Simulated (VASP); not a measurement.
# Li (C2/c) in VASP: single point with LDA

Aim: the single point of Li with LDA.

Everything below comes from runs of VASP 6.6.1. Logs are shortened: lines on timing, memory, paths and dates and some standing lists are left out, and cuts for length are marked.

## Step 1: The cell of the first run

The structure is monoclinic, space group C2/c (No. 15). Conventional cell: a = 3.004 Å, b = 5.181 Å, c = 4.879 Å, α = 90.00°, β = 90.16°, γ = 90.00°. Within 3.9 Å of Li (site symmetry 2) lie 12 Li at 2.99 to 3.00 Å.

This isn't the form of Li at room conditions, which is bcc.

## Step 2: Single point, LDA

INCAR reads:

```
PREC = Accurate
ENCUT = 520
EDIFF = 1E-6
ISMEAR = -1
SIGMA = 0.1
LREAL = F
LASPH = T
NELM = 80
ALGO = Normal
ISIF = 2
LWAVE = F
LCHARG = F
NBANDS = 10
```

KPOINTS reads:

```
Automatic mesh
0
Gamma
  22 22 11
```

POSCAR reads:

```
Li
1.0
   -2.0095005163      1.6540672841      1.4808605847
    1.6540672841     -2.0095005163      1.4808605847
    3.7549708579      3.7549708579     -2.1318372004
Li
2
Direct
    0.9575235877      0.0424764123      1.0000000000
    0.7924764123      0.2075235877      0.5000000000
```

Potentials or basis: VASP PAW LDA potentials, release 64 (Li_sv).

Command:

```sh
$ cat potpaw_LDA.64/Li_sv/POTCAR > POTCAR
$ mpirun -np 1 vasp_std > vasp.out
```

OUTCAR:

```text
PREC = Accurate
   ENCUT = 520
   EDIFF = 1E-6
   ISMEAR = -1
   LREAL = F
   LASPH = T
   NELM = 80
   ISIF = 2

 ion  position               nearest neighbor table
   1  0.958  0.042  0.000-
   2  0.792  0.208  0.500-

  Warning from LATTYP: Got some problem with cell dimensions!
  Tried to take original basis but could not verify dimensions!
  LATTYP: Found a base centered monoclinic cell.
 ALAT       =     3.0040735428
 B/A-ratio  =     1.7246805700
 C/A-ratio  =     1.6240522310
 COS(beta)  =    -0.0028157130

  Lattice vectors:

 A1 = (   2.0095005163,  -1.6540672841,  -1.4808605847)
 A2 = (  -1.6540672841,   2.0095005163,  -1.4808605847)
 A3 = (   3.3995376257,   3.3995376257,   0.8298839690)

Analysis of symmetry for initial positions (statically):
=====================================================================
 Subroutine PRICEL returns:
 Original cell was already a primitive cell.

 Routine SETGRP: Setting up the symmetry group for a
 base centered monoclinic supercell.

 Subroutine GETGRP returns: Found  4 space group operations
 (whereof  2 operations were pure point group operations)
 out of a pool of  4 trial point group operations.

The static configuration has the point symmetry C_2 .
 The point group associated with its full space group is C_2h.

Analysis of symmetry for dynamics (positions and initial velocities):
=====================================================================
 Subroutine PRICEL returns:
 Original cell was already a primitive cell.

 Routine SETGRP: Setting up the symmetry group for a
 base centered monoclinic supercell.

 Subroutine GETGRP returns: Found  4 space group operations
 (whereof  2 operations were pure point group operations)
 out of a pool of  4 trial point group operations.

The dynamic configuration has the point symmetry C_2 .
 The point group associated with its full space group is C_2h.

 Subroutine INISYM returns: Found  4 space group operations
 (whereof  2 operations are pure point group operations),
 and found     1 'primitive' translations

----------------------------------------------------------------------------------------

                                     Primitive cell

  volume of cell :      37.9672

  direct lattice vectors                    reciprocal lattice vectors
    -2.009500516  1.654067284  1.480860585    -0.033625345  0.239332616  0.362328234
     1.654067284 -2.009500516  1.480860585     0.239332616 -0.033625345  0.362328234
     3.754970858  3.754970858 -2.131837200     0.142892614  0.142892614  0.034296803

  length of vectors
     2.994491439  2.994491439  5.722267220     0.435537041  0.435537041  0.204970409

  position of ions in fractional coordinates (direct lattice)
     0.957523588  0.042476412  0.000000000
     0.792476412  0.207523588  0.500000000

  ion indices of the primitive-cell ions
   primitive index   ion index
                 1           1
                 2           2

----------------------------------------------------------------------------------------

 KPOINTS: Automatic mesh

Automatic generation of k-mesh.
 Grid dimensions read from file:
 generate k-points for:   22   22   11

 Generating k-lattice:

  Cartesian coordinates                     Fractional coordinates (reciprocal lattice)
    -0.001528425  0.010878755  0.016469465     0.045454545  0.000000000  0.000000000
     0.010878755 -0.001528425  0.016469465     0.000000000  0.045454545  0.000000000
     0.012990238  0.012990238  0.003117891    -0.000000000 -0.000000000  0.090909091

  Length of vectors
     0.019797138  0.019797138  0.018633674

  Shift w.r.t. Gamma in fractional coordinates (k-lattice)
     0.000000000  0.000000000  0.000000000

 Subroutine IBZKPT returns following result:
 ===========================================

 Found   1398 irreducible k-points:

 Following reciprocal coordinates:
            Coordinates               Weight
  0.000000  0.000000  0.000000      1.000000
  0.045455  0.000000  0.000000      4.000000
  0.090909  0.000000  0.000000      4.000000
  0.136364 -0.000000  0.000000      4.000000
  0.181818 -0.000000 -0.000000      4.000000
  0.227273  0.000000  0.000000      4.000000
[... 16 lines left out ...]
  0.500000  0.045455 -0.000000      4.000000
 -0.454545  0.045455  0.000000      4.000000
 [... further k-points ...]
   k-points           NKPTS =   1398   k-points in BZ     NKDIM =   1398   number of bands    NBANDS=     10
   number of dos      NEDOS =    301   number of ions     NIONS =      2
   total plane-waves  NPLWV =  27648
   dimension x,y,z NGX =    24 NGY =   24 NGZ =   48
   dimension x,y,z NGXF=    48 NGYF=   48 NGZF=   96
   ions per type =               2
   NGX,Y,Z   is equivalent  to a cutoff of  13.32, 13.32, 13.95 a.u.
   NGXF,Y,Z  is equivalent  to a cutoff of  26.65, 26.65, 27.89 a.u.
 SYSTEM =  unknown system
   PREC   = accura    normal or accurate (medium, high low for compatibility)
   ISTART =      0    job   : 0-new  1-cont  2-samecut
   ICHARG =      2    charge: 1-file 2-atom 10-const
   ISPIN  =      1    spin polarized calculation?
   LNONCOLLINEAR =      F non collinear calculations
   LSORBIT =      F    spin-orbit coupling
   LASPH  =      T    aspherical Exc in radial PAW
   ENCUT  =  520.0 eV  38.22 Ry    6.18 a.u.   5.57  5.57 10.64*2*pi/ulx,y,z
   NELM   =     80;   NELMIN=  2; NELMDL= -5     # of ELM steps
   EDIFF  = 0.1E-05   stopping-criterion for ELM
   LREAL  =      F    real-space projection
   EDIFFG = 0.1E-04   stopping-criterion for IOM
   NSW    =      0    number of steps for IOM
   IBRION =     -1    ionic relax: 0-MD 1-quasi-New 2-CG
   NFREE  =      0    steps in history (QN), initial steepest desc. (CG)
   ISIF   =      2    stress and relaxation
   ISYM   =      2    0-nonsym 1-usesym 2-fastsym
   POTIM  = 0.5000    time-step for ionic-motion
   TEBEG  =    0.0;   TEEND  =   0.0 temperature during run
   PSTRESS=    0.0 pullay stress
   NELECT =       6.0000    total number of electrons
   NUPDOWN=      -1.0000    fix difference up-down
   EMIN   =  10.00;   EMAX   =-10.00  energy-range for DOS
   EFERMI =   0.00;   METHOD = LEGACY
   ISMEAR =    -1;   SIGMA  =   0.10  broadening in eV -4-tet -1-fermi 0-gaus
   EFERMI_NEDOS =   21; number of points for ismear=-14 and -15
   IALGO  =     38    algorithm
   IMIX   =      4    mixing-type and parameters
     AMIX     =   0.40;   BMIX     =  1.00
     AMIX_MAG =   1.60;   BMIX_MAG =  1.00
  volume/ion in A,a.u.               =      18.98       128.11
  Fermi-wavevector in a.u.,A,eV,Ry     =   0.885093  1.672584 10.658669  0.783390
  Thomas-Fermi vector in A             =   2.006081
   LORBIT       =      0    0 simple, 1 ext, 2 COOP (PROOUT), +10 PAW based schemes
   GGA     = CA    functional components
   LHFCALC =     F    Hartree Fock is set to
   AEXX    =    0.0000 exact exchange contribution
   IVDW    =     0    specifies the selected vdW correction
   LEPSILON=     F    determine dielectric tensor
   LRPA    =     F    only Hartree local field effects (RPA)
 non-spin polarized calculation
  energy-cutoff  :      520.00
  volume of cell :       37.97
 maximum number of plane-waves:      1044
   NGX = 11   NGY = 11   NGZ = 21

 number of electron       5.9999993 magnetization

 Free energy of the ion-electron system (eV)
  ---------------------------------------------------
  ext. energy  EPLUGINS =         0.00000000
  ---------------------------------------------------
  free energy    TOTEN  =        -4.10874900 eV

  energy without entropy =       -4.07715624  energy(sigma->0) =       -4.09295262

 E-fermi :   0.7891     XC(G=0):  -7.3115

 val. band max:        0.7869119144   @ k =  -0.3636   0.2727   0.4545
 cond. band min:       0.7903315115   @ k =   0.3636   0.1364   0.1818
 fundamental gap:      0.0034195971
 Fermi energy:         0.7891120282

 k-point     1 :       0.0000    0.0000    0.0000
  band No.  band energies     occupation
      1     -44.7328      2.00000
      2     -44.7063      2.00000
      3      -2.7838      2.00000
      4       0.7527      1.18025
      5       4.0041      0.00000
      6      13.5350      0.00000
      7      13.6200      0.00000
      8      15.0416      0.00000
      9      15.0767      0.00000
     10      15.7508      0.00000

 k-point     2 :       0.0455    0.0000    0.0000
  band No.  band energies     occupation
      1     -44.7322      2.00000
      2     -44.7062      2.00000
      3      -2.7417      2.00000
      4       0.7428      1.22750
      5       4.0908      0.00000
      6      13.1780      0.00000
      7      13.3215      0.00000
      8      15.0426      0.00000
      9      15.2598      0.00000
     10      15.6043      0.00000

 k-point     3 :       0.0909    0.0000    0.0000
  band No.  band energies     occupation
      1     -44.7305      2.00000
      2     -44.7060      2.00000
      3      -2.6156      2.00000
      4       0.7204      1.33085
      5       4.3430      0.00000
      6      12.2897      0.00000
      7      12.7739      0.00000
      8      14.8799      0.00000
      9      15.3206      0.00000
     10      15.4477      0.00000

 k-point     4 :       0.1364   -0.0000    0.0000
  band No.  band energies     occupation
      1     -44.7277      2.00000
      2     -44.7056      2.00000
      3      -2.4049      2.00000
      4       0.7021      1.40964
      5       4.7379      0.00000
      6      11.2029      0.00000
      7      12.2138      0.00000
      8      14.5303      0.00000
      9      14.6251      0.00000
     10      15.2635      0.00000
[... 222 lines left out ...]
 k-point    22 :       0.4545    0.0455   -0.0000
  band No.  band energies     occupation
      1     -44.7027      2.00000
      2     -44.7025      2.00000
      3       1.4214      0.00358
      4       1.4416      0.00293
      5       4.5787      0.00000
      6       4.6031      0.00000
      7      10.5962      0.00000
      8      10.6111      0.00000
      9      12.2569      0.00000
     10      12.3270      0.00000

 k-point    23 :       0.5000    0.0455   -0.0000
  band No.  band energies     occupation
      1     -44.7032      2.00000
      2     -44.7020      2.00000
      3       1.3121      0.01065
      4       1.5496      0.00100
      5       4.5576      0.00000
      6       4.6584      0.00000
      7      10.3473      0.00000
      8      10.8493      0.00000
      9      11.9958      0.00000
     10      12.4196      0.00000

 k-point    24 :      -0.4545    0.0455    0.0000
  band No.  band energies     occupation
      1     -44.7047      2.00000
      2     -44.7018      2.00000
      3       0.8102      0.89478
      4       1.4854      0.00189
      5       4.7895      0.00000
      6       5.3808      0.00000
      7      10.0979      0.00000
      8      10.9012      0.00000
      9      11.5271      0.00000
     10      12.5298      0.00000

 [... further k-points ...]

------------------------ aborting loop because EDIFF is reached ----------------------------------------

  FORCE on cell =-STRESS in cart. coord.  units (eV):
  Direction    XX          YY          ZZ          XY          YZ          ZX
  --------------------------------------------------------------------------------------
  -------------------------------------------------------------------------------------
  Total       -0.0127877     -0.0127877     -0.0409461      0.0208840      0.0033928      0.0033928
  in kB       -0.5396269     -0.5396269     -1.7278857      0.8812843      0.1431726      0.1431724
  external PRESSURE =      -0.9357132 kB  Pullay stress =       0.0000000 kB

 VOLUME and BASIS-vectors are now :
 -----------------------------------------------------------------------------
  energy-cutoff  :      520.00
  volume of cell :       37.97
      direct lattice vectors                 reciprocal lattice vectors
    -2.009500516  1.654067284  1.480860585    -0.033625345  0.239332616  0.362328234
     1.654067284 -2.009500516  1.480860585     0.239332616 -0.033625345  0.362328234
     3.754970858  3.754970858 -2.131837200     0.142892614  0.142892614  0.034296803

 POSITION                                       TOTAL-FORCE (eV/Angst)
 -----------------------------------------------------------------------------------
     -1.85389      1.49845      1.48086         0.000147     -0.000147     -0.000000
      0.62826      2.77128      0.41494        -0.000147      0.000147      0.000000
 -----------------------------------------------------------------------------------
    total drift:                               -0.000000     -0.000000      0.000000

  FREE ENERGIE OF THE ION-ELECTRON SYSTEM (eV)
  ---------------------------------------------------
  free  energy   TOTEN  =        -4.1087490006 eV

  energy  without entropy=       -4.0771562448  energy(sigma->0) =       -4.09295262
```

Wall time 7.8 min (1 thread of Oxide Virtual Turin-like, shared host); peak memory 0.43 GiB.

Results:

| Item | Value |
| --- | --- |
| Free energy | -4.1087 eV |
| Band gap on the k mesh | zero (bands 3 and 4 overlap by 4.46 eV) |

Levels at points of the mesh, in eV from the Fermi level:
```
           k point  band 1  band 2  band 3  band 4  band 5  band 6  band 7  band 8
(0.00, 0.00, 0.00)  -45.52  -45.50   -3.57   -0.04    3.21   12.75   12.83   14.25
(0.50, 0.00, 0.00)  -45.49  -45.49    0.64    0.66    3.73    3.75   10.13   10.13
(0.50, 0.50, 0.00)  -45.50  -45.49   -0.10    1.15    4.84    6.12    6.57    8.31
```

Caveat: the cutoff is under 1.25 times the usual one of these potentials, so pressure, stress and relaxed cells hold a basis-set (Pulay) error.
